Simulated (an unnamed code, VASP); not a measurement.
MoS2: VASP beside the unnamed code

Contents of INCAR:

```
SYSTEM = MoS2
PREC = Accurate
ENCUT = 520
EDIFF = 1E-6
ISMEAR = 0
SIGMA = 0.02
LREAL = .FALSE.
LASPH = .TRUE.
NELM = 100
ALGO = Normal
ISIF = 2
LWAVE = .FALSE.
LCHARG = .FALSE.
GGA = PS
NBANDS = 35
```

File KPOINTS:

```
Automatic mesh
0
G
  12 12 4
  0 0 0
```

POSCAR

```
MoS2
1.0
    3.1414159807      0.0000000000      0.0000000000
   -1.5707079903      2.7205460431      0.0000000000
    0.0000000000      0.0000000000     12.5789761557
Mo S
2 4
Direct
    0.3333333333      0.6666666667      0.2500000000
    0.6666666667      0.3333333333      0.7500000000
    0.3333333333      0.6666666667      0.6260586372
    0.6666666667      0.3333333333      0.1260586372
    0.3333333333      0.6666666667      0.8739413628
    0.6666666667      0.3333333333      0.3739413628
```

Input for the unnamed code:

```yaml
crystal:
  lattice:
    - [3.1414159807, 0.0, 0.0]
    - [-1.5707079903, 2.7205460431, 0.0]
    - [0.0, 0.0, 12.5789761557]
  atoms:
    - { symbol: Mo, position: [0.3333333333, 0.6666666667, 0.25] }
    - { symbol: Mo, position: [0.6666666667, 0.3333333333, 0.75] }
    - { symbol: S, position: [0.3333333333, 0.6666666667, 0.6260586372] }
    - { symbol: S, position: [0.6666666667, 0.3333333333, 0.1260586372] }
    - { symbol: S, position: [0.3333333333, 0.6666666667, 0.8739413628] }
    - { symbol: S, position: [0.6666666667, 0.3333333333, 0.3739413628] }
basis:
  ecutwfc: 420
kpoints:
  mp_grid: { grid: [12, 12, 4] }
  band_path:
    path:
      - [[0.0, 0.0, 0.0], [0.5, 0.0, 0.0], [0.33333333, 0.33333333, 0.0], [0.0, 0.0, 0.0], [0.0, 0.0, 0.5], [0.5, 0.0, 0.5], [0.33333333, 0.33333333, 0.5], [0.0, 0.0, 0.5]]
      - [[0.5, 0.0, 0.5], [0.5, 0.0, 0.0]]
      - [[0.33333333, 0.33333333, 0.5], [0.33333333, 0.33333333, 0.0]]
    npoints: 14
hamiltonian:
  xc: pbesol
scf:
  occupations: { method: gaussian, width: 0.02 }
  n_extra_bands: 15
output:
  forces: true
  stress: true
  eigenvalues: true
  populations: true
  dos: { projected: true, de: 0.02, nscf_kmesh: { grid: [18, 18, 6] } }
  bader: true
  write_density: true
  write_potential: true
  elf: true
  volumetric_format: npy
```

Alike in both runs: task single point; functional PBEsol; k mesh 12 × 12 × 4; occupations gaussian, width 0.02 eV; no spin polarisation.

|  | VASP | unnamed code |
| --- | --- | --- |
| version | VASP 6.6.1 | unnamed code |
| potentials or method | VASP PAW PBE potentials, release 64 (Mo_sv, S) | scalar-relativistic, plane waves, PAW |
| plane-wave cutoff (eV) | 520 | 420 |
| valence electrons in the cell | 52 | 52 |

|  | VASP | unnamed code | unnamed code less VASP |
| --- | --- | --- | --- |
| gap on the k mesh at the Fermi level (eV) | 0.99 | 0.98 | -0.015 |
| least direct gap on the mesh (eV) | 1.75 | 1.74 | -0.005 |
| pressure (GPa) | 0.0 | 0.0 | +0.03 |

VASP's potentials were made for PBE, not for PBEsol.

Run times:

|  | VASP | unnamed code |
| --- | --- | --- |
| wall time | not given | 42 s |
| run on | 1 core | 2 threads |
| processor | AMD EPYC 9R45 (Zen 5) | Arm Neoverse V2 |
| launch command | `mpirun -np 1 vasp_std > vasp.out` | `dft run input.yaml --threads 2 --pin off --max-ram 5120MiB --backend cpu --events-out ev --progress --plain --runs-dir out` |

Each run was timed once on a shared host, so it is rough. A run may also have computed things that aren't shown. The unnamed code was a development build.
